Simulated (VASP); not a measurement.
# NbB17N18 (a cell with a defect) in VASP: further runs

NbB17N18 (a cell with a defect) is run at these levels: LDA, PBE; tasks: single point.

All numbers are computed with VASP 6.6.1; they aren't measurements. Logs are shortened: lines on timing, memory, paths and dates and some standing lists are left out, and cuts for length are marked.

### Step 1. The cell of the first run

The cell holds a defect, 36 atoms: a = 7.465 Å, b = 7.465 Å, c = 6.495 Å, α = 90.00°, β = 90.00°, γ = 120.00°.

### Step 2. Single point, LDA

INCAR

```
SYSTEM = NbB17N18
PREC = Accurate
ENCUT = 520
EDIFF = 1E-6
ISMEAR = -1
SIGMA = 0.01
LREAL = Auto
LASPH = .True.
NELM = 120
ALGO = Normal
ISIF = 2
LWAVE = .False.
LCHARG = .False.
GGA = CA
NELECT = 152.0
NBANDS = 101
GGA_COMPAT = .False.
```

KPOINTS

```
Automatic mesh
0
Gamma
  1 1 1
  0.25 0.25 0.25
```

POSCAR

```
NbB17N18
1.0
    7.4650312844      0.0000000000      0.0000000000
   -3.7325156422      6.4649067324      0.0000000000
    0.0000000000      0.0000000000      6.4954828762
B N Nb
17 18 1
Direct
    0.1122985945      0.2225351003      0.2559992021
    0.2128957270      0.1053179912      0.7378206668
    0.1142180179      0.5572603625      0.2507741197
    0.2116693429      0.4417833162      0.7397817933
    0.1138826456      0.8892456551      0.2506744623
    0.2184769125      0.7763800408      0.7281130823
    0.4439490264      0.2177691623      0.2671793862
    0.5526537638      0.1046758191      0.7203922860
    0.4441954350      0.5589967909      0.2660130236
    0.4458580888      0.8888796947      0.2507027691
    0.5527822625      0.7826766624      0.7394126694
    0.7807506285      0.2224626885      0.2526019516
    0.8851311177      0.1096835923      0.7400709603
    0.7854802515      0.5593263613      0.2663853236
    0.8899783416      0.4419802700      0.7182763919
    0.7804518351      0.8907140594      0.2555234969
    0.8898914419      0.7821482513      0.7353495344
    0.1074507061      0.2207372161      0.7442951709
    0.2240072068      0.1121639148      0.2569719831
    0.1082548007      0.5544825523      0.7197825744
    0.2241016022      0.4455176497      0.2580397245
    0.1081077337      0.8868854459      0.7426461661
    0.2242292306      0.7790511072      0.2464680369
    0.4350740918      0.2072276127      0.7313537276
    0.5576750025      0.1124297488      0.2533926593
    0.4315199447      0.5627741998      0.7712043949
    0.5576727521      0.4454368250      0.2546581686
    0.4402830877      0.8864571020      0.7207016194
    0.5575491912      0.7790428588      0.2569123921
    0.7744187656      0.2203010824      0.7301855934
    0.8907807292      0.1122016495      0.2509498759
    0.7873815383      0.5598027141      0.7265244484
    0.8909512227      0.4456566170      0.2524665867
    0.7739787321      0.8870608859      0.7431605278
    0.8909599695      0.7792475992      0.2565013877
    0.5596971081      0.4386857429      0.9067051507
```

Potentials or basis: VASP PAW LDA potentials, release 64 (B, N, Nb_sv).

On the command line:

```bash
cat potpaw_LDA.64/B/POTCAR potpaw_LDA.64/N/POTCAR potpaw_LDA.64/Nb_sv/POTCAR > POTCAR
mpirun -np 1 vasp_std > vasp.out
```

OUTCAR:

```text
SYSTEM = NbB17N18
   PREC = Accurate
   ENCUT = 520
   EDIFF = 1E-6
   ISMEAR = -1
   LREAL = Auto
   LASPH = .True.
   NELM = 120
   ISIF = 2
   GGA = CA
   NELECT = 152.0

 ion  position               nearest neighbor table
   1  0.112  0.223  0.256-  31 1.43  19 1.44  21 1.44
   2  0.213  0.105  0.738-  22 1.41  18 1.43  24 1.44
   3  0.114  0.557  0.251-  21 1.43  23 1.43  33 1.44
   4  0.212  0.442  0.740-  20 1.40  18 1.43  26 1.44
   5  0.114  0.889  0.251-  23 1.43  35 1.44  19 1.44
   6  0.218  0.776  0.728-  22 1.43  28 1.43  20 1.44
[... 18 lines left out ...]
  25  0.558  0.112  0.253-   7 1.42  12 1.44  10 1.45
  26  0.432  0.563  0.771-   4 1.44  11 1.44  36 1.85
  27  0.558  0.445  0.255-   9 1.47   7 1.47  14 1.47  36 2.26
  28  0.440  0.886  0.721-  11 1.40   8 1.41   6 1.43
  29  0.558  0.779  0.257-   9 1.42  10 1.43  16 1.44
  30  0.774  0.220  0.730-  13 1.43   8 1.44  15 1.44
  31  0.891  0.112  0.251-  12 1.42  16 1.43   1 1.43
  32  0.787  0.560  0.727-  15 1.43  17 1.44  36 1.88
  33  0.891  0.446  0.252-  14 1.42  12 1.44   3 1.44
  34  0.774  0.887  0.743-  17 1.43  11 1.43  13 1.44
  35  0.891  0.779  0.257-  14 1.42  16 1.44   5 1.44
  36  0.560  0.439  0.907-  26 1.85  32 1.88  24 1.88  27 2.26

  LATTYP: Found a hexagonal cell.
 ALAT       =     7.4650312844
 C/A-ratio  =     0.8701213202

  Lattice vectors:

 A1 = (   7.4650312844,   0.0000000000,   0.0000000000)
 A2 = (  -3.7325156422,   6.4649067324,   0.0000000000)
 A3 = (   0.0000000000,   0.0000000000,   6.4954828762)

Analysis of symmetry for initial positions (statically):
=====================================================================
 Subroutine PRICEL returns:
 Original cell was already a primitive cell.

 Routine SETGRP: Setting up the symmetry group for a
 hexagonal supercell.

 Subroutine GETGRP returns: Found  1 space group operations
 (whereof  1 operations were pure point group operations)
 out of a pool of 24 trial point group operations.

The static configuration has the point symmetry C_1 .

Analysis of symmetry for dynamics (positions and initial velocities):
=====================================================================
 Subroutine PRICEL returns:
 Original cell was already a primitive cell.

 Routine SETGRP: Setting up the symmetry group for a
 hexagonal supercell.

 Subroutine GETGRP returns: Found  1 space group operations
 (whereof  1 operations were pure point group operations)
 out of a pool of 24 trial point group operations.

The dynamic configuration has the point symmetry C_1 .

 Subroutine INISYM returns: Found  1 space group operations
 (whereof  1 operations are pure point group operations),
 and found     1 'primitive' translations

----------------------------------------------------------------------------------------

                                     Primitive cell

  volume of cell :     313.4768

  direct lattice vectors                    reciprocal lattice vectors
     7.465031284  0.000000000  0.000000000     0.133957911  0.077340636  0.000000000
    -3.732515642  6.464906732  0.000000000     0.000000000  0.154681273  0.000000000
     0.000000000  0.000000000  6.495482876     0.000000000  0.000000000  0.153953142

  length of vectors
     7.465031284  7.465031284  6.495482876     0.154681273  0.154681273  0.153953142

  position of ions in fractional coordinates (direct lattice)
     0.112298594  0.222535100  0.255999202
     0.212895727  0.105317991  0.737820667
     0.114218018  0.557260363  0.250774120
     0.211669343  0.441783316  0.739781793
     0.113882646  0.889245655  0.250674462
     0.218476913  0.776380041  0.728113082
[... 28 lines left out ...]
     0.890959970  0.779247599  0.256501388
     0.559697108  0.438685743  0.906705151

  ion indices of the primitive-cell ions
   primitive index   ion index
                 1           1
                 2           2
                 3           3
                 4           4
                 5           5
                 6           6
[... 28 lines left out ...]
                35          35
                36          36

----------------------------------------------------------------------------------------

 KPOINTS: Automatic mesh

Automatic generation of k-mesh.
 Grid dimensions read from file:
 generate k-points for:    1    1    1

 Generating k-lattice:

  Cartesian coordinates                     Fractional coordinates (reciprocal lattice)
     0.133957911  0.077340636  0.000000000     1.000000000 -0.000000000  0.000000000
     0.000000000  0.154681273  0.000000000     0.000000000  1.000000000  0.000000000
     0.000000000  0.000000000  0.153953142     0.000000000  0.000000000  1.000000000

  Length of vectors
     0.154681273  0.154681273  0.153953142

  Shift w.r.t. Gamma in fractional coordinates (k-lattice)
     0.250000000  0.250000000  0.250000000

 Subroutine IBZKPT returns following result:
 ===========================================

 Found      6 irreducible k-points:

 Following reciprocal coordinates:
            Coordinates               Weight
  0.250000  0.250000  0.250000      2.000000
 -0.250000  0.500000  0.250000      2.000000
  0.500000  0.250000  0.250000      2.000000
 -0.250000 -0.250000  0.250000      2.000000
  0.250000  0.500000  0.250000      2.000000
  0.500000 -0.250000  0.250000      2.000000
   k-points           NKPTS =      6   k-points in BZ     NKDIM =      6   number of bands    NBANDS=    101
   number of dos      NEDOS =    301   number of ions     NIONS =     36
   total plane-waves  NPLWV = 150528
   dimension x,y,z NGX =    56 NGY =   56 NGZ =   48
   dimension x,y,z NGXF=   112 NGYF=  112 NGZF=   96
   ions per type =              17  18   1
   NGX,Y,Z   is equivalent  to a cutoff of  12.47, 12.47, 12.29 a.u.
   NGXF,Y,Z  is equivalent  to a cutoff of  24.94, 24.94, 24.57 a.u.
 SYSTEM =  NbB17N18
   PREC   = accura    normal or accurate (medium, high low for compatibility)
   ISTART =      0    job   : 0-new  1-cont  2-samecut
   ICHARG =      2    charge: 1-file 2-atom 10-const
   ISPIN  =      1    spin polarized calculation?
   LNONCOLLINEAR =      F non collinear calculations
   LSORBIT =      F    spin-orbit coupling
   LASPH  =      T    aspherical Exc in radial PAW
   ENCUT  =  520.0 eV  38.22 Ry    6.18 a.u.  13.88 13.88 12.08*2*pi/ulx,y,z
   NELM   =    120;   NELMIN=  2; NELMDL= -5     # of ELM steps
   EDIFF  = 0.1E-05   stopping-criterion for ELM
   LREAL  =      T    real-space projection
   EDIFFG = 0.1E-04   stopping-criterion for IOM
   NSW    =      0    number of steps for IOM
   IBRION =     -1    ionic relax: 0-MD 1-quasi-New 2-CG
   NFREE  =      0    steps in history (QN), initial steepest desc. (CG)
   ISIF   =      2    stress and relaxation
   ISYM   =      2    0-nonsym 1-usesym 2-fastsym
   POTIM  = 0.5000    time-step for ionic-motion
   TEBEG  =    0.0;   TEEND  =   0.0 temperature during run
   PSTRESS=    0.0 pullay stress
   NELECT =     152.0000    total number of electrons
   NUPDOWN=      -1.0000    fix difference up-down
   EMIN   =  10.00;   EMAX   =-10.00  energy-range for DOS
   EFERMI =   0.00;   METHOD = LEGACY
   ISMEAR =    -1;   SIGMA  =   0.01  broadening in eV -4-tet -1-fermi 0-gaus
   EFERMI_NEDOS =   21; number of points for ismear=-14 and -15
   IALGO  =     38    algorithm
   IMIX   =      4    mixing-type and parameters
     AMIX     =   0.40;   BMIX     =  1.00
     AMIX_MAG =   1.60;   BMIX_MAG =  1.00
  volume/ion in A,a.u.               =       8.71        58.76
  Fermi-wavevector in a.u.,A,eV,Ry     =   1.286138  2.430448 22.506091  1.654151
  Thomas-Fermi vector in A             =   2.418230
   LORBIT       =      0    0 simple, 1 ext, 2 COOP (PROOUT), +10 PAW based schemes
   GGA     = CA    functional components
   LHFCALC =     F    Hartree Fock is set to
   AEXX    =    0.0000 exact exchange contribution
   IVDW    =     0    specifies the selected vdW correction
   LEPSILON=     F    determine dielectric tensor
   LRPA    =     F    only Hartree local field effects (RPA)
 non-spin polarized calculation
  energy-cutoff  :      520.00
  volume of cell :      313.48
 maximum number of plane-waves:      8452
   NGX = 27   NGY = 27   NGZ = 25

 number of electron     151.9999999 magnetization

 Free energy of the ion-electron system (eV)
  ---------------------------------------------------
  ext. energy  EPLUGINS =         0.00000000
  ---------------------------------------------------
  free energy    TOTEN  =      -356.41931995 eV

  energy without entropy =     -356.41931995  energy(sigma->0) =     -356.41931995

 E-fermi :   3.0677     XC(G=0): -10.8614

 val. band max:        2.7982869821   @ k =  -0.2500  -0.2500   0.2500
 cond. band min:       5.1033834977   @ k =  -0.2500  -0.2500   0.2500
 fundamental gap:      2.3050965156
 Fermi energy:         3.0677421327

 k-point     1 :       0.2500    0.2500    0.2500
  band No.  band energies     occupation
      1     -51.8204      2.00000
      2     -28.3630      2.00000
      3     -28.3274      2.00000
      4     -28.0742      2.00000
      5     -14.2028      2.00000
      6     -13.9890      2.00000
[... 80 lines left out ...]
     87       9.0006      0.00000
     88       9.1210      0.00000

 k-point     2 :      -0.2500    0.5000    0.2500
  band No.  band energies     occupation
      1     -51.8204      2.00000
      2     -28.3630      2.00000
      3     -28.3274      2.00000
      4     -28.0742      2.00000
      5     -14.2059      2.00000
      6     -13.9900      2.00000
[... 80 lines left out ...]
     87       8.9784      0.00000
     88       9.1049      0.00000

 k-point     3 :       0.5000    0.2500    0.2500
  band No.  band energies     occupation
      1     -51.8204      2.00000
      2     -28.3630      2.00000
      3     -28.3274      2.00000
      4     -28.0742      2.00000
      5     -14.2061      2.00000
      6     -13.9899      2.00000
[... 80 lines left out ...]
     87       8.9532      0.00000
     88       9.0963      0.00000

 k-point     4 :      -0.2500   -0.2500    0.2500
  band No.  band energies     occupation
      1     -51.8204      2.00000
      2     -28.3630      2.00000
      3     -28.3274      2.00000
      4     -28.0742      2.00000
      5     -14.2032      2.00000
      6     -13.9881      2.00000
[... 80 lines left out ...]
     87       8.9724      0.00000
     88       9.1165      0.00000

 k-point     5 :       0.2500    0.5000    0.2500
  band No.  band energies     occupation
      1     -51.8204      2.00000
      2     -28.3630      2.00000
      3     -28.3274      2.00000
      4     -28.0742      2.00000
      5     -14.2049      2.00000
      6     -13.9938      2.00000
[... 80 lines left out ...]
     87       8.9201      0.00000
     88       9.1322      0.00000

 k-point     6 :       0.5000   -0.2500    0.2500
  band No.  band energies     occupation
      1     -51.8204      2.00000
      2     -28.3630      2.00000
      3     -28.3274      2.00000
      4     -28.0742      2.00000
      5     -14.2048      2.00000
      6     -13.9945      2.00000
[... 80 lines left out ...]
     87       8.9064      0.00000
     88       9.1386      0.00000
 [bands above 88 left out]

------------------------ aborting loop because EDIFF is reached ----------------------------------------

  FORCE on cell =-STRESS in cart. coord.  units (eV):
  Direction    XX          YY          ZZ          XY          YZ          ZX
  --------------------------------------------------------------------------------------
  -------------------------------------------------------------------------------------
  Total        3.1278886      1.6235469    -18.5719695     -0.8809006     -0.0926485      0.1461681
  in kB       15.9866150      8.2979358    -94.9211969     -4.5022762     -0.4735257      0.7470642
  external PRESSURE =     -23.5455487 kB  Pullay stress =       0.0000000 kB

 VOLUME and BASIS-vectors are now :
 -----------------------------------------------------------------------------
  energy-cutoff  :      520.00
  volume of cell :      313.48
      direct lattice vectors                 reciprocal lattice vectors
     7.465031284  0.000000000  0.000000000     0.133957911  0.077340636  0.000000000
    -3.732515642  6.464906732  0.000000000     0.000000000  0.154681273  0.000000000
     0.000000000  0.000000000  6.495482876     0.000000000  0.000000000  0.153953142

 POSITION                                       TOTAL-FORCE (eV/Angst)
 -----------------------------------------------------------------------------------
      0.00770      1.43867      1.66284        -0.178582      0.127634      0.020770
      1.19617      0.68087      4.79250         0.169466     -0.065397     -0.047433
     -1.22734      3.60264      1.62890        -0.183539      0.104656      0.007910
     -0.06884      2.85609      4.80524         0.218329     -0.010733      0.032057
     -2.46899      5.74889      1.62825        -0.199456      0.112374      0.022222
     -1.26691      5.01922      4.72945         0.117444     -0.079232     -0.027972
[... 28 lines left out ...]
      3.74249      5.03776      1.66610         0.191302     -0.122276      0.007612
      2.54076      2.83606      5.88949         0.228760     -0.174851     -0.315160
 -----------------------------------------------------------------------------------
    total drift:                                0.005718     -0.000500     -0.000665

  FREE ENERGIE OF THE ION-ELECTRON SYSTEM (eV)
  ---------------------------------------------------
  free  energy   TOTEN  =      -356.4193199452 eV

  energy  without entropy=     -356.4193199452  energy(sigma->0) =     -356.41931995
```

It took 7 min on 1 thread of Intel Xeon 8481C, shared host; peak memory 0.38 GiB.

What came out:

```yaml
Free_energy: -356.4193 eV
Largest_force: 0.518 eV/Å
```

Forces on the atoms (eV/Å):
```
B   -0.179  0.128  0.021
B    0.169 -0.065 -0.047
B   -0.184  0.105  0.008
B    0.218 -0.011  0.032
B   -0.199  0.112  0.022
B    0.117 -0.079 -0.028
B   -0.137  0.130 -0.028
B    0.222 -0.067  0.013
B   -0.132  0.069 -0.009
B   -0.181  0.167  0.016
B    0.120 -0.162  0.028
B   -0.169  0.111  0.023
B    0.186 -0.136 -0.017
B   -0.193  0.039 -0.042
B    0.173 -0.133  0.026
B   -0.193  0.104  0.006
B    0.107 -0.148 -0.048
N   -0.134 -0.007 -0.059
N    0.173 -0.089 -0.001
N   -0.199  0.068  0.103
N    0.161 -0.117  0.012
N   -0.131  0.086 -0.232
N    0.202 -0.148  0.061
N   -0.379  0.105  0.338
N    0.139 -0.152  0.018
N   -0.038  0.052 -0.153
N    0.146 -0.064 -0.215
N   -0.146  0.124  0.094
N    0.190 -0.105  0.036
N   -0.193  0.124 -0.044
N    0.176 -0.082  0.041
N   -0.217  0.294  0.338
N    0.151 -0.093  0.040
N   -0.071  0.139 -0.043
N    0.191 -0.122  0.008
Nb   0.229 -0.175 -0.315
```

Levels at points of the mesh, in eV from the Fermi level:
| k point | band 73 | band 74 | band 75 | band 76 | band 77 | band 78 | band 79 | band 80 |
| --- | --- | --- | --- | --- | --- | --- | --- | --- |
| (0.25, 0.25, 0.25) | -0.76 | -0.65 | -0.46 | -0.27 | 2.04 | 2.25 | 3.42 | 3.75 |

Caveat: the cell carries a net charge on a neutralising background, which shifts energy and pressure; the cell is charged against a uniform background, so pressure and absolute levels hang on convention.

(Continued in part 2 of 3.)
